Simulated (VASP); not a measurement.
A run of VASP 6.6.1 is set up as follows.

INCAR

```
SYSTEM = LiCa
PREC = Accurate
ENCUT = 600
EDIFF = 1E-6
ISMEAR = 0
SIGMA = 0.1
LREAL = .False.
LASPH = .True.
NELM = 80
ALGO = Normal
ISIF = 3
LWAVE = .False.
LCHARG = .False.
GGA = PE
IBRION = 2
NSW = 90
EDIFFG = -0.04
```

File KPOINTS:

```
regular mesh
0
Gamma
  6 6 6
  0 0 0
```

POSCAR

```
LiCa
1.0
    3.4598140007      0.0000000000      0.0000000000
    0.0000000000      3.4598140007      0.0000000000
    0.0000000000      0.0000000000      3.4598140007
Li Ca
1 1
Direct
    0.0000000000      0.0000000000      0.0000000000
    0.5000000000      0.5000000000      0.5000000000
```

Potentials or basis: VASP PAW PBE potentials, release 64 (Li_sv, Ca_sv).

The run is started by

```console
$ cat potpaw_PBE.64/Li_sv/POTCAR potpaw_PBE.64/Ca_sv/POTCAR > POTCAR
$ mpirun -np 1 vasp_std > vasp.out
```

Q: Estimate the band gap on the k mesh.

A: Zero (an odd number of electrons rules out a gap without spin polarisation).

Q: What does it give for the relaxed volume?

A: 30.66 Å³/atom.

Q: Estimate the relaxed cell.

A: a = 3.943 Å, b = 3.943 Å, c = 3.943 Å, α = 90.00°, β = 90.00°, γ = 90.00°.

Final structure:
```
Li Ca
1.0
     3.94332    0.00000    0.00000
     0.00000    3.94332    0.00000
     0.00000    0.00000    3.94332
Li Ca
1 1
Cartesian
  0.0000 0.0000 0.0000
  1.9717 1.9717 1.9717
```

Caveat: the cutoff is under 1.25 times the usual one of these potentials, so pressure, stress and relaxed cells hold a basis-set (Pulay) error; the volume moved by over 15 % at a fixed basis, so the end points are rough.

Time and hardware: the PBE cell relaxation behind this (2 atoms in its input) needed 34 s of wall time on one MPI rank of Intel Xeon 8481C. The host was shared with other jobs.
